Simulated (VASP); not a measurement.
# Mn (Fm-3m) in VASP: a series of runs

The runs below take Mn through single point, with PBE.

Everything below comes from runs of VASP 6.6.1. Logs are shortened: lines on timing, memory, paths and dates and some standing lists are left out, and cuts for length are marked.

**1. The cell of the first run**

The structure is cubic, space group Fm-3m (No. 225). Conventional cell: a = 3.502 Å, b = 3.502 Å, c = 3.502 Å, α = 90.00°, β = 90.00°, γ = 90.00°. Mn (site symmetry m-3m) has 12 Mn at 2.48 Å within 3.3 Å.

This isn't the form of Mn at room conditions, which is a 58-atom cubic cell.

**2. Single point, PBE**

Input file INCAR:

```
SYSTEM = Mn
PREC = Accurate
ENCUT = 520
EDIFF = 1E-6
ISMEAR = 0
SIGMA = 0.05
LREAL = .False.
LASPH = .True.
NELM = 60
ALGO = Fast
ISIF = 2
LWAVE = .False.
LCHARG = .False.
GGA = PE
NBANDS = 12
```

Input file KPOINTS:

```
Automatic mesh
0
Gamma
  20 20 20
  0 0 0
```

Input file POSCAR:

```
Mn
1.0
    0.0000000000      1.7510215378      1.7510215378
    1.7510215378      0.0000000000      1.7510215378
    1.7510215378      1.7510215378      0.0000000000
Mn
1
Direct
    0.0000000000      0.0000000000      0.0000000000
```

Potentials or basis: VASP PAW PBE potentials, release 64 (Mn_pv).

The run is started by

```sh
$ cat potpaw_PBE.64/Mn_pv/POTCAR > POTCAR
$ mpirun -np 1 vasp_std > vasp.out
```

OUTCAR:

```text
SYSTEM = Mn
   PREC = Accurate
   ENCUT = 520
   EDIFF = 1E-6
   ISMEAR = 0
   LREAL = .False.
   LASPH = .True.
   NELM = 60
   ISIF = 2
   GGA = PE

 ion  position               nearest neighbor table
   1  0.000  0.000  0.000-

  LATTYP: Found a face centered cubic cell.
 ALAT       =     3.5020430756

  Lattice vectors:

 A1 = (   0.0000000000,   1.7510215378,   1.7510215378)
 A2 = (   1.7510215378,   0.0000000000,   1.7510215378)
 A3 = (   1.7510215378,   1.7510215378,   0.0000000000)

Analysis of symmetry for initial positions (statically):
=====================================================================
 Subroutine PRICEL returns:
 Original cell was already a primitive cell.

 Routine SETGRP: Setting up the symmetry group for a
 face centered cubic supercell.

 Subroutine GETGRP returns: Found 48 space group operations
 (whereof 48 operations were pure point group operations)
 out of a pool of 48 trial point group operations.

The static configuration has the point symmetry O_h .

Analysis of symmetry for dynamics (positions and initial velocities):
=====================================================================
 Subroutine PRICEL returns:
 Original cell was already a primitive cell.

 Routine SETGRP: Setting up the symmetry group for a
 face centered cubic supercell.

 Subroutine GETGRP returns: Found 48 space group operations
 (whereof 48 operations were pure point group operations)
 out of a pool of 48 trial point group operations.

The dynamic configuration has the point symmetry O_h .

 Subroutine INISYM returns: Found 48 space group operations
 (whereof 48 operations are pure point group operations),
 and found     1 'primitive' translations

----------------------------------------------------------------------------------------

                                     Primitive cell

  volume of cell :      10.7375

  direct lattice vectors                    reciprocal lattice vectors
     0.000000000  1.751021538  1.751021538    -0.285547601  0.285547601  0.285547601
     1.751021538  0.000000000  1.751021538     0.285547601 -0.285547601  0.285547601
     1.751021538  1.751021538  0.000000000     0.285547601  0.285547601 -0.285547601

  length of vectors
     2.476318407  2.476318407  2.476318407     0.494582953  0.494582953  0.494582953

  position of ions in fractional coordinates (direct lattice)
     0.000000000  0.000000000  0.000000000

  ion indices of the primitive-cell ions
   primitive index   ion index
                 1           1

----------------------------------------------------------------------------------------

 KPOINTS: Automatic mesh

Automatic generation of k-mesh.
 Grid dimensions read from file:
 generate k-points for:   20   20   20

 Generating k-lattice:

  Cartesian coordinates                     Fractional coordinates (reciprocal lattice)
    -0.014277380  0.014277380  0.014277380     0.050000000  0.000000000  0.000000000
     0.014277380 -0.014277380  0.014277380     0.000000000  0.050000000  0.000000000
     0.014277380  0.014277380 -0.014277380     0.000000000  0.000000000  0.050000000

  Length of vectors
     0.024729148  0.024729148  0.024729148

  Shift w.r.t. Gamma in fractional coordinates (k-lattice)
     0.000000000  0.000000000  0.000000000

 Subroutine IBZKPT returns following result:
 ===========================================

 Found    256 irreducible k-points:

 Following reciprocal coordinates:
            Coordinates               Weight
  0.000000  0.000000  0.000000      1.000000
  0.050000  0.000000  0.000000      8.000000
  0.100000  0.000000  0.000000      8.000000
  0.150000  0.000000  0.000000      8.000000
  0.200000  0.000000  0.000000      8.000000
  0.250000  0.000000  0.000000      8.000000
[... 16 lines left out ...]
 -0.400000  0.050000  0.000000     24.000000
 -0.350000  0.050000  0.000000     24.000000
 [... further k-points ...]
   k-points           NKPTS =    256   k-points in BZ     NKDIM =    256   number of bands    NBANDS=     12
   number of dos      NEDOS =    301   number of ions     NIONS =      1
   total plane-waves  NPLWV =   5832
   dimension x,y,z NGX =    18 NGY =   18 NGZ =   18
   dimension x,y,z NGXF=    36 NGYF=   36 NGZF=   36
   ions per type =               1
   NGX,Y,Z   is equivalent  to a cutoff of  12.08, 12.08, 12.08 a.u.
   NGXF,Y,Z  is equivalent  to a cutoff of  24.17, 24.17, 24.17 a.u.
 SYSTEM =  Mn
   PREC   = accura    normal or accurate (medium, high low for compatibility)
   ISTART =      0    job   : 0-new  1-cont  2-samecut
   ICHARG =      2    charge: 1-file 2-atom 10-const
   ISPIN  =      1    spin polarized calculation?
   LNONCOLLINEAR =      F non collinear calculations
   LSORBIT =      F    spin-orbit coupling
   LASPH  =      T    aspherical Exc in radial PAW
   ENCUT  =  520.0 eV  38.22 Ry    6.18 a.u.   4.60  4.60  4.60*2*pi/ulx,y,z
   NELM   =     60;   NELMIN=  2; NELMDL= -5     # of ELM steps
   EDIFF  = 0.1E-05   stopping-criterion for ELM
   LREAL  =      F    real-space projection
   EDIFFG = 0.1E-04   stopping-criterion for IOM
   NSW    =      0    number of steps for IOM
   IBRION =     -1    ionic relax: 0-MD 1-quasi-New 2-CG
   NFREE  =      0    steps in history (QN), initial steepest desc. (CG)
   ISIF   =      2    stress and relaxation
   ISYM   =      2    0-nonsym 1-usesym 2-fastsym
   POTIM  = 0.5000    time-step for ionic-motion
   TEBEG  =    0.0;   TEEND  =   0.0 temperature during run
   PSTRESS=    0.0 pullay stress
   NELECT =      13.0000    total number of electrons
   NUPDOWN=      -1.0000    fix difference up-down
   EMIN   =  10.00;   EMAX   =-10.00  energy-range for DOS
   EFERMI =   0.00;   METHOD = LEGACY
   ISMEAR =     0;   SIGMA  =   0.05  broadening in eV -4-tet -1-fermi 0-gaus
   EFERMI_NEDOS =   21; number of points for ismear=-14 and -15
   IALGO  =     68    algorithm
   IMIX   =      4    mixing-type and parameters
     AMIX     =   0.40;   BMIX     =  1.00
     AMIX_MAG =   1.60;   BMIX_MAG =  1.00
  volume/ion in A,a.u.               =      10.74        72.46
  Fermi-wavevector in a.u.,A,eV,Ry     =   1.744835  3.297261 41.422264  3.044451
  Thomas-Fermi vector in A             =   2.816639
   LORBIT       =      0    0 simple, 1 ext, 2 COOP (PROOUT), +10 PAW based schemes
   GGA     = PE    functional components
   LHFCALC =     F    Hartree Fock is set to
   AEXX    =    0.0000 exact exchange contribution
   IVDW    =     0    specifies the selected vdW correction
   LEPSILON=     F    determine dielectric tensor
   LRPA    =     F    only Hartree local field effects (RPA)
 non-spin polarized calculation
 RMM-DIIS sequential band-by-band and
 Gauss-broadening in eV      SIGMA  =   0.05
  energy-cutoff  :      520.00
  volume of cell :       10.74
 maximum number of plane-waves:       303
   NGX =  9   NGY =  9   NGZ =  9

 number of electron      12.9999999 magnetization

 Free energy of the ion-electron system (eV)
  ---------------------------------------------------
  ext. energy  EPLUGINS =         0.00000000
  ---------------------------------------------------
  free energy    TOTEN  =        -8.91653399 eV

  energy without entropy =       -8.91423753  energy(sigma->0) =       -8.91538576

 E-fermi :  10.5234     XC(G=0): -14.0267

 val. band max:       10.5229198052   @ k =  -0.3000   0.3000   0.0000
 cond. band min:      10.5376466551   @ k =  -0.4000   0.3000   0.1500
 fundamental gap:      0.0147268499
 Fermi energy:        10.5233957219

 k-point     1 :       0.0000    0.0000    0.0000
  band No.  band energies     occupation
      1     -37.1444      2.00000
      2     -37.1444      2.00000
      3     -37.1444      2.00000
      4       2.1994      2.00000
      5       9.3622      2.00000
      6       9.3622      2.00000
      7       9.3622      2.00000
      8      11.0510      0.00000
      9      11.0510      0.00000
     10      31.9122      0.00000
     11      37.7302      0.00000
     12      37.7302      0.00000

 k-point     2 :       0.0500    0.0000    0.0000
  band No.  band energies     occupation
      1     -37.1636      2.00000
      2     -37.1469      2.00000
      3     -37.1469      2.00000
      4       2.3057      2.00000
      5       9.3165      2.00000
      6       9.3959      2.00000
      7       9.3959      2.00000
      8      11.0330      0.00000
      9      11.0330      0.00000
     10      31.9173      0.00000
     11      36.6636      0.00000
     12      37.7392      0.00000

 k-point     3 :       0.1000    0.0000    0.0000
  band No.  band energies     occupation
      1     -37.2192      2.00000
      2     -37.1540      2.00000
      3     -37.1540      2.00000
      4       2.6185      2.00000
      5       9.1906      2.00000
      6       9.4860      2.00000
      7       9.4860      2.00000
      8      10.9910      0.00000
      9      10.9910      0.00000
     10      31.7792      0.00000
     11      34.8170      0.00000
     12      37.7607      0.00000

 k-point     4 :       0.1500    0.0000    0.0000
  band No.  band energies     occupation
      1     -37.3052      2.00000
      2     -37.1651      2.00000
      3     -37.1651      2.00000
      4       3.1176      2.00000
      5       9.0174      2.00000
      6       9.5966      2.00000
      7       9.5966      2.00000
      8      10.9631      0.00000
      9      10.9631      0.00000
     10      30.8767      0.00000
     11      33.5397      0.00000
     12      37.7803      0.00000

 k-point     5 :       0.2000    0.0000    0.0000
  band No.  band energies     occupation
      1     -37.4126      2.00000
      2     -37.1790      2.00000
      3     -37.1790      2.00000
      4       3.7631      2.00000
      5       8.8509      2.00000
      6       9.6664      2.00000
      7       9.6664      2.00000
      8      11.0114      0.00000
      9      11.0114      0.00000
     10      29.0429      0.00000
     11      33.0284      0.00000
     12      37.7771      0.00000
[... 228 lines left out ...]
      1     -37.8962      2.00000
      2     -37.2556      2.00000
      3     -37.2482      2.00000
      4       6.0390      2.00000
      5       9.1617      2.00000
      6       9.3064      2.00000
      7      10.6123      0.01190
      8      12.2253      0.00000
      9      12.6508      0.00000
     10      19.6112      0.00000
     11      30.6566      0.00000
     12      36.0050      0.00000

 k-point    22 :      -0.4500    0.0500    0.0000
  band No.  band energies     occupation
      1     -37.8902      2.00000
      2     -37.2581      2.00000
      3     -37.2440      2.00000
      4       6.0338      2.00000
      5       9.1793      2.00000
      6       9.3067      2.00000
      7      10.5436      0.56803
      8      12.1430      0.00000
      9      12.6512      0.00000
     10      19.7762      0.00000
     11      30.6733      0.00000
     12      35.6822      0.00000

 k-point    23 :      -0.4000    0.0500    0.0000
  band No.  band energies     occupation
      1     -37.8496      2.00000
      2     -37.2555      2.00000
      3     -37.2354      2.00000
      4       5.9787      2.00000
      5       9.2460      2.00000
      6       9.3556      2.00000
      7      10.0562      2.00000
      8      11.9467      0.00000
      9      12.4350      0.00000
     10      20.8094      0.00000
     11      30.8660      0.00000
     12      35.6097      0.00000

 k-point    24 :      -0.3500    0.0500    0.0000
  band No.  band energies     occupation
      1     -37.7780      2.00000
      2     -37.2479      2.00000
      3     -37.2230      2.00000
      4       5.8058      2.00000
      5       9.3311      2.00000
      6       9.4294      2.00000
      7       9.4468      2.00000
      8      11.6663      0.00000
      9      12.1429      0.00000
     10      22.3900      0.00000
     11      31.2084      0.00000
     12      35.7529      0.00000

 [... further k-points ...]

------------------------ aborting loop because EDIFF is reached ----------------------------------------

  FORCE on cell =-STRESS in cart. coord.  units (eV):
  Direction    XX          YY          ZZ          XY          YZ          ZX
  --------------------------------------------------------------------------------------
  -------------------------------------------------------------------------------------
  Total       -0.0022035     -0.0022035     -0.0022035      0.0000000      0.0000000      0.0000000
  in kB       -0.3287951     -0.3287951     -0.3287951      0.0000000      0.0000000      0.0000000
  external PRESSURE =      -0.3287951 kB  Pullay stress =       0.0000000 kB

 VOLUME and BASIS-vectors are now :
 -----------------------------------------------------------------------------
  energy-cutoff  :      520.00
  volume of cell :       10.74
      direct lattice vectors                 reciprocal lattice vectors
     0.000000000  1.751021538  1.751021538    -0.285547601  0.285547601  0.285547601
     1.751021538  0.000000000  1.751021538     0.285547601 -0.285547601  0.285547601
     1.751021538  1.751021538  0.000000000     0.285547601  0.285547601 -0.285547601

 POSITION                                       TOTAL-FORCE (eV/Angst)
 -----------------------------------------------------------------------------------
      0.00000      0.00000      0.00000         0.000000     -0.000000      0.000000
 -----------------------------------------------------------------------------------
    total drift:                                0.000000     -0.000000      0.000000

  FREE ENERGIE OF THE ION-ELECTRON SYSTEM (eV)
  ---------------------------------------------------
  free  energy   TOTEN  =        -8.9165339896 eV

  energy  without entropy=       -8.9142375308  energy(sigma->0) =       -8.91538576
```

It took 18 s on 1 thread of Intel Xeon 6975P-C (Granite Rapids), shared host; peak memory 0.14 GiB.

Results:

```yaml
Free_energy: -8.9165 eV
Pressure: 0.0 GPa
Band_gap_on_the_k_mesh: zero (an odd number of electrons rules out a gap without spin polarisation)
```

Levels at points of the mesh, in eV from the Fermi level:
```
           k point  band 5  band 6  band 7  band 8  band 9  band 10
(0.00, 0.00, 0.00)   -1.16   -1.16   -1.16    0.53    0.53    21.39
(0.50, 0.00, 0.00)   -1.28   -1.28    0.48    1.70    1.70     9.03
(0.50, 0.50, 0.00)   -3.93    1.66    2.01    2.01    3.52    12.27
```

Caveat: the run has no spin polarisation. Spin polarisation is off, so any magnetic state and its effect on volume and gap are missing.

[end of part 1 of 2]
